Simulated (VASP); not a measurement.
Runs of VASP 6.6.1 on Yb. It takes space group Fm-3m (No. 225, cubic). Conventional cell: a = 5.486 Å, b = 5.486 Å, c = 5.486 Å, α = 90.00°, β = 90.00°, γ = 90.00°. Yb (site symmetry m-3m) has 12 Yb at 3.88 Å within 5.1 Å. 

| spin | fixed moment (μB) | pressure (GPa) | moment (μB) |
| --- | --- | --- | --- |
| collinear | 0.13 | -0.4 | 0.13 |
| collinear, ferromagnetic start | 0.5 | -0.3 | 0.50 |
| collinear, ferromagnetic start | - | -0.1 | 0.00 |
| collinear, ferromagnetic start | 0.75 | -0.1 | 0.75 |
| collinear, ferromagnetic start | 1.0 | -0.2 | 1.00 |
| collinear, zero start | 0.0 | (a) | 0.00 |
| collinear, ferromagnetic start | 0.63 | -0.4 | 0.63 |
| collinear, ferromagnetic start | 0.38 | -0.2 | 0.38 |
| collinear, ferromagnetic start | 0.25 | -0.2 | 0.25 |

Alike in all rows: task single point; level PBE+U; potentials or basis VASP PAW PBE potentials, release 64 (Yb); Yb f U = 5.2 eV; cell as given; k mesh 10 × 10 × 10; cutoff (eV) 520; smearing fermi-dirac 0.1 eV.

Q: Estimate the missing entries.

A: (a) -8.9.

Caveats: the total moment is fixed, so each spin has its own Fermi level and the state may be an excited one (at least some runs); the cell stands under tension (at least some runs); the total moment is fixed, so each spin has its own Fermi level (at least some runs).

Cost: 9 timed runs behind this (PBE+U single point) took 2.9 to 5.8 min of wall time each (median 4.3 min), on one MPI rank of Intel Xeon 8259CL. Launch command: `mpirun -np 1 vasp_std > vasp.out`. The hosts were shared with other jobs, which can slow a run.
